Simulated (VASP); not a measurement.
# W (Im-3m) in VASP: single point with PBE

Aim: the single point of W with PBE.

Everything below comes from runs of VASP 6.6.1. Logs are shortened: lines on timing, memory, paths and dates and some standing lists are left out, and cuts for length are marked.

### Step 1. The cell of the first run

It takes space group Im-3m (No. 229, cubic). The conventional cell has a = 3.259 Å, b = 3.259 Å, c = 3.259 Å, α = 90.00°, β = 90.00°, γ = 90.00°. W (site symmetry m-3m) has 14 W at 2.82 to 3.26 Å within 3.7 Å.

### Step 2. Single point, PBE

INCAR

```
PREC = Accurate
ENCUT = 500
EDIFF = 1E-6
ISMEAR = -1
SIGMA = 1.0
LREAL = F
LASPH = T
NELM = 120
ALGO = Normal
ISIF = 2
LWAVE = F
LCHARG = F
GGA = PE
NBANDS = 13
GGA_COMPAT = F
```

KPOINTS

```
Automatic mesh
0
Gamma
  17 17 17
```

POSCAR

```
W
1.0
   -1.6293709742      1.6293709742      1.6293709742
    1.6293709742     -1.6293709742      1.6293709742
    1.6293709742      1.6293709742     -1.6293709742
W
1
Direct
    0.0000000000      0.0000000000      0.0000000000
```

Potentials or basis: VASP PAW PBE potentials, release 64 (W_sv).

Launch:

```
cat potpaw_PBE.64/W_sv/POTCAR > POTCAR
mpirun -np 1 vasp_std > vasp.out
```

OUTCAR:

```text
PREC = Accurate
   ENCUT = 500
   EDIFF = 1E-6
   ISMEAR = -1
   LREAL = F
   LASPH = T
   NELM = 120
   ISIF = 2
   GGA = PE

 ion  position               nearest neighbor table
   1  0.000  0.000  0.000-

  LATTYP: Found a body centered cubic cell.
 ALAT       =     3.2587419484

  Lattice vectors:

 A1 = (  -1.6293709742,   1.6293709742,   1.6293709742)
 A2 = (   1.6293709742,  -1.6293709742,   1.6293709742)
 A3 = (   1.6293709742,   1.6293709742,  -1.6293709742)

Analysis of symmetry for initial positions (statically):
=====================================================================
 Subroutine PRICEL returns:
 Original cell was already a primitive cell.

 Routine SETGRP: Setting up the symmetry group for a
 body centered cubic supercell.

 Subroutine GETGRP returns: Found 48 space group operations
 (whereof 48 operations were pure point group operations)
 out of a pool of 48 trial point group operations.

The static configuration has the point symmetry O_h .

Analysis of symmetry for dynamics (positions and initial velocities):
=====================================================================
 Subroutine PRICEL returns:
 Original cell was already a primitive cell.

 Routine SETGRP: Setting up the symmetry group for a
 body centered cubic supercell.

 Subroutine GETGRP returns: Found 48 space group operations
 (whereof 48 operations were pure point group operations)
 out of a pool of 48 trial point group operations.

The dynamic configuration has the point symmetry O_h .

 Subroutine INISYM returns: Found 48 space group operations
 (whereof 48 operations are pure point group operations),
 and found     1 'primitive' translations

----------------------------------------------------------------------------------------

                                     Primitive cell

  volume of cell :      17.3029

  direct lattice vectors                    reciprocal lattice vectors
    -1.629370974  1.629370974  1.629370974     0.000000000  0.306866888  0.306866888
     1.629370974 -1.629370974  1.629370974     0.306866888  0.000000000  0.306866888
     1.629370974  1.629370974 -1.629370974     0.306866888  0.306866888  0.000000000

  length of vectors
     2.822153312  2.822153312  2.822153312     0.433975315  0.433975315  0.433975315

  position of ions in fractional coordinates (direct lattice)
     0.000000000  0.000000000  0.000000000

  ion indices of the primitive-cell ions
   primitive index   ion index
                 1           1

----------------------------------------------------------------------------------------

 KPOINTS: Automatic mesh

Automatic generation of k-mesh.
 Grid dimensions read from file:
 generate k-points for:   17   17   17

 Generating k-lattice:

  Cartesian coordinates                     Fractional coordinates (reciprocal lattice)
     0.000000000  0.018050993  0.018050993     0.058823529  0.000000000  0.000000000
     0.018050993  0.000000000  0.018050993     0.000000000  0.058823529  0.000000000
     0.018050993  0.018050993  0.000000000     0.000000000  0.000000000  0.058823529

  Length of vectors
     0.025527960  0.025527960  0.025527960

  Shift w.r.t. Gamma in fractional coordinates (k-lattice)
     0.000000000  0.000000000  0.000000000

 Subroutine IBZKPT returns following result:
 ===========================================

 Found    165 irreducible k-points:

 Following reciprocal coordinates:
            Coordinates               Weight
  0.000000  0.000000  0.000000      1.000000
  0.058824  0.000000  0.000000     12.000000
  0.117647  0.000000  0.000000     12.000000
  0.176471  0.000000  0.000000     12.000000
  0.235294  0.000000  0.000000     12.000000
  0.294118  0.000000  0.000000     12.000000
[... 16 lines left out ...]
  0.411765  0.117647  0.000000     48.000000
  0.176471  0.176471  0.000000     24.000000
 [... further k-points ...]
   k-points           NKPTS =    165   k-points in BZ     NKDIM =    165   number of bands    NBANDS=     13
   number of dos      NEDOS =    301   number of ions     NIONS =      1
   total plane-waves  NPLWV =  13824
   dimension x,y,z NGX =    24 NGY =   24 NGZ =   24
   dimension x,y,z NGXF=    48 NGYF=   48 NGZF=   48
   ions per type =               1
   NGX,Y,Z   is equivalent  to a cutoff of  14.14, 14.14, 14.14 a.u.
   NGXF,Y,Z  is equivalent  to a cutoff of  28.28, 28.28, 28.28 a.u.
 SYSTEM =  unknown system
   PREC   = accura    normal or accurate (medium, high low for compatibility)
   ISTART =      0    job   : 0-new  1-cont  2-samecut
   ICHARG =      2    charge: 1-file 2-atom 10-const
   ISPIN  =      1    spin polarized calculation?
   LNONCOLLINEAR =      F non collinear calculations
   LSORBIT =      F    spin-orbit coupling
   LASPH  =      T    aspherical Exc in radial PAW
   ENCUT  =  500.0 eV  36.75 Ry    6.06 a.u.   5.15  5.15  5.15*2*pi/ulx,y,z
   NELM   =    120;   NELMIN=  2; NELMDL= -5     # of ELM steps
   EDIFF  = 0.1E-05   stopping-criterion for ELM
   LREAL  =      F    real-space projection
   EDIFFG = 0.1E-04   stopping-criterion for IOM
   NSW    =      0    number of steps for IOM
   IBRION =     -1    ionic relax: 0-MD 1-quasi-New 2-CG
   NFREE  =      0    steps in history (QN), initial steepest desc. (CG)
   ISIF   =      2    stress and relaxation
   ISYM   =      2    0-nonsym 1-usesym 2-fastsym
   POTIM  = 0.5000    time-step for ionic-motion
   TEBEG  =    0.0;   TEEND  =   0.0 temperature during run
   PSTRESS=    0.0 pullay stress
   NELECT =      14.0000    total number of electrons
   NUPDOWN=      -1.0000    fix difference up-down
   EMIN   =  10.00;   EMAX   =-10.00  energy-range for DOS
   EFERMI =   0.00;   METHOD = LEGACY
   ISMEAR =    -1;   SIGMA  =   1.00  broadening in eV -4-tet -1-fermi 0-gaus
   EFERMI_NEDOS =   21; number of points for ismear=-14 and -15
   IALGO  =     38    algorithm
   IMIX   =      4    mixing-type and parameters
     AMIX     =   0.40;   BMIX     =  1.00
     AMIX_MAG =   1.60;   BMIX_MAG =  1.00
  volume/ion in A,a.u.               =      17.30       116.77
  Fermi-wavevector in a.u.,A,eV,Ry     =   1.525495  2.882768 31.662606  2.327136
  Thomas-Fermi vector in A             =   2.633658
   LORBIT       =      0    0 simple, 1 ext, 2 COOP (PROOUT), +10 PAW based schemes
   GGA     = PE    functional components
   LHFCALC =     F    Hartree Fock is set to
   AEXX    =    0.0000 exact exchange contribution
   IVDW    =     0    specifies the selected vdW correction
   LEPSILON=     F    determine dielectric tensor
   LRPA    =     F    only Hartree local field effects (RPA)
 non-spin polarized calculation
  energy-cutoff  :      500.00
  volume of cell :       17.30
 maximum number of plane-waves:       456
 NGX is ok and might be reduce to    24

 number of electron      13.9999998 magnetization

 Free energy of the ion-electron system (eV)
  ---------------------------------------------------
  ext. energy  EPLUGINS =         0.00000000
  ---------------------------------------------------
  free energy    TOTEN  =       -14.22709037 eV

  energy without entropy =      -11.14394010  energy(sigma->0) =      -12.68551524

 E-fermi :  10.2126     XC(G=0): -13.1194

 val. band max:       10.1134579760   @ k =  -0.2941   0.2941   0.2353
 cond. band min:      10.2264626196   @ k =  -0.1176   0.1765   0.0588
 fundamental gap:      0.1130046436
 Fermi energy:        10.2125854951

 k-point     1 :       0.0000    0.0000    0.0000
  band No.  band energies     occupation
      1     -63.7773      2.00000
      2     -27.4922      2.00000
      3     -27.4922      2.00000
      4     -27.4922      2.00000
      5       1.0702      1.99979
      6       9.2419      1.45050
      7       9.2419      1.45050
      8       9.2419      1.45050
      9      12.4022      0.20138
     10      12.4022      0.20138
     11      24.5027      0.00000
     12      24.5027      0.00000
     13      24.5027      0.00000

 k-point     2 :       0.0588    0.0000    0.0000
  band No.  band energies     occupation
      1     -63.7742      2.00000
      2     -27.5274      2.00000
      3     -27.5034      2.00000
      4     -27.4923      2.00000
      5       1.2219      1.99975
      6       9.1511      1.48593
      7       9.2210      1.45880
      8       9.3867      1.39099
      9      12.2605      0.22853
     10      12.4039      0.20107
     11      24.6281      0.00000
     12      24.7626      0.00000
     13      24.8536      0.00000

 k-point     3 :       0.1176    0.0000    0.0000
  band No.  band energies     occupation
      1     -63.7654      2.00000
      2     -27.6272      2.00000
      3     -27.5354      2.00000
      4     -27.4926      2.00000
      5       1.6606      1.99961
      6       8.9019      1.57526
      7       9.1277      1.49484
      8       9.8156      1.19593
      9      11.9650      0.29548
     10      12.4164      0.19881
     11      24.9239      0.00000
     12      25.5166      0.00000
     13      25.7142      0.00000
[... 305 lines left out ...]
 k-point    23 :       0.4118    0.1176    0.0000
  band No.  band energies     occupation
      1     -63.6834      2.00000
      2     -28.4200      2.00000
      3     -27.8523      2.00000
      4     -27.5431      2.00000
      5       4.9597      1.98959
      6       7.2432      1.90235
      7       9.7120      1.24517
      8      12.1272      0.25692
      9      13.4226      0.07758
     10      16.4030      0.00409
     11      19.6302      0.00016
     12      22.2568      0.00001
     13      25.5079      0.00000

 k-point    24 :       0.1765    0.1765    0.0000
  band No.  band energies     occupation
      1     -63.7152      2.00000
      2     -28.1201      2.00000
      3     -27.7024      2.00000
      4     -27.5566      2.00000
      5       4.2855      1.99468
      6       7.8657      1.82537
      7       8.0785      1.78835
      8      11.5034      0.43143
      9      12.9740      0.11888
     10      13.1981      0.09617
     11      23.7996      0.00000
     12      25.7504      0.00000
     13      28.0309      0.00000

 [... further k-points ...]
[... 5 lines left out ...]
  --------------------------------------------------------------------------------------
  -------------------------------------------------------------------------------------
  Total        0.0324795      0.0324795      0.0324795     -0.0000000      0.0000000      0.0000000
  in kB        3.0074634      3.0074634      3.0074634     -0.0000000      0.0000000      0.0000000
  external PRESSURE =       3.0074634 kB  Pullay stress =       0.0000000 kB

 VOLUME and BASIS-vectors are now :
 -----------------------------------------------------------------------------
  energy-cutoff  :      500.00
  volume of cell :       17.30
      direct lattice vectors                 reciprocal lattice vectors
    -1.629370974  1.629370974  1.629370974     0.000000000  0.306866888  0.306866888
     1.629370974 -1.629370974  1.629370974     0.306866888  0.000000000  0.306866888
     1.629370974  1.629370974 -1.629370974     0.306866888  0.306866888  0.000000000

 POSITION                                       TOTAL-FORCE (eV/Angst)
 -----------------------------------------------------------------------------------
      0.00000      0.00000      0.00000        -0.000000      0.000000     -0.000000
 -----------------------------------------------------------------------------------
    total drift:                               -0.000000      0.000000      0.000000

  FREE ENERGIE OF THE ION-ELECTRON SYSTEM (eV)
  ---------------------------------------------------
  free  energy   TOTEN  =       -14.2270903727 eV

  energy  without entropy=      -11.1439401048  energy(sigma->0) =      -12.68551524
```

It took 20 s on 1 thread of Intel Xeon 8481C, shared host; peak memory 0.16 GiB.

What came out:

* Free energy: -14.2271 eV
* Pressure: 0.3 GPa
* Band gap on the k mesh: zero (bands 7 and 8 overlap by 5.33 eV)

Caveat: so wide a smearing shifts energies and pressures; spin-orbit coupling is left out, which moves the levels of the heavy elements.

The gap in the log of VASP goes by the Fermi energy; the results here count the filled bands.